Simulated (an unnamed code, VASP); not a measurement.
# Pd: VASP beside the unnamed code

```xyz
2
Lattice="0.0000 2.8073 2.8073 2.8073 0.0000 2.8073 2.8073 2.8073 0.0000" Properties=species:S:1:pos:R:3 pbc="T T T"
Pd    0.7018    0.7018    0.7018
Pd    4.9129    4.9129    4.9129
```

Alike in both runs: task single point; functional LDA; k mesh 10 × 10 × 10; occupations fermi-dirac, width 0.05 eV; non-collinear spin, spin-orbit coupling.

|  | VASP | unnamed code |
| --- | --- | --- |
| version | VASP 6.6.1 | unnamed code |
| potentials or method | VASP PAW LDA potentials, release 64 (Pd) | plane waves (420 eV) with PAW, fully relativistic with spin-orbit coupling |
| plane-wave cutoff (eV) | 520 | 420 |
| valence electrons in the cell | 20 | 36 |

|  | VASP | unnamed code | unnamed code less VASP |
| --- | --- | --- | --- |
| net moment per atom (μB) | 0.35 | 0.39 | +0.042 |

The unnamed code warns that its potentials were made for another functional, while VASP's fit it. LDA's correlation is that of Perdew and Zunger in VASP and of Perdew and Wang (1992) in the unnamed code. VASP's potentials hold 20 valence electrons a cell and the unnamed code's 36, so a difference there can come from the potentials and not from the codes.

Cost of the runs:

|  | VASP | unnamed code |
| --- | --- | --- |
| wall time | not given | 37 s |
| run on | 1 core | 2 threads |
| processor | Intel Xeon Platinum 8488C (Sapphire Rapids) | Intel Xeon Platinum 8375C (Ice Lake) |
| launch command | `mpirun -np 1 vasp_ncl > vasp.out` | not recorded |

Each run was timed once on a shared host, so it is rough. A time includes anything else that the run computed. The unnamed code was a development build. These times show the scale of the cost.
